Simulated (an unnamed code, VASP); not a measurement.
Bi: VASP beside the unnamed code

```
CELL_PARAMETERS angstrom
-4.18642 4.18642 1.53544
4.18642 -4.18642 1.53544
4.18642 4.18642 -1.53544
ATOMIC_POSITIONS crystal
Bi 0.00000 0.00000 0.00000
```

Alike in both runs: task single point; functional PBE; k mesh 16 × 16 × 16; occupations gaussian, width 0.1 eV; no spin polarisation.

```csv
,VASP,unnamed code
version,VASP 6.6.1,unnamed code
potentials or method,"VASP PAW PBE potentials, release 64 (Bi_d)","scalar-relativistic, plane waves, PAW"
plane-wave cutoff (eV),520,420
valence electrons in the cell,15,15
```

```csv
,VASP,unnamed code,unnamed code less VASP
gap on the k mesh at the Fermi level (eV),none,none,-
pressure (GPa),-1.4,-1.4,+0.02
"traceless stress, the component that is largest in VASP (GPa)",-2.56,-2.56,0.000
```

A gap of «none» marks a metal or a gap that the smearing closes. With one functional, cell and mesh, what is left measures potentials, basis and numerics.

Neither program's run includes spin-orbit coupling.

Time and hardware:

|  | VASP | unnamed code |
| --- | --- | --- |
| wall time | not given | 11 s |
| run on | 1 core | 1 thread |
| processor | virtual AMD Turin | not recorded |
| launch command | `mpirun -np 1 vasp_std > vasp.out` | `dft run input.yaml --threads 1 --pin off --max-ram 1331MiB --backend cpu --events-out ev --progress --plain --runs-dir out` |

Each time is that of a single run on a shared host, so it is rough. A run may also have computed things that aren't shown. The unnamed code was a development build.
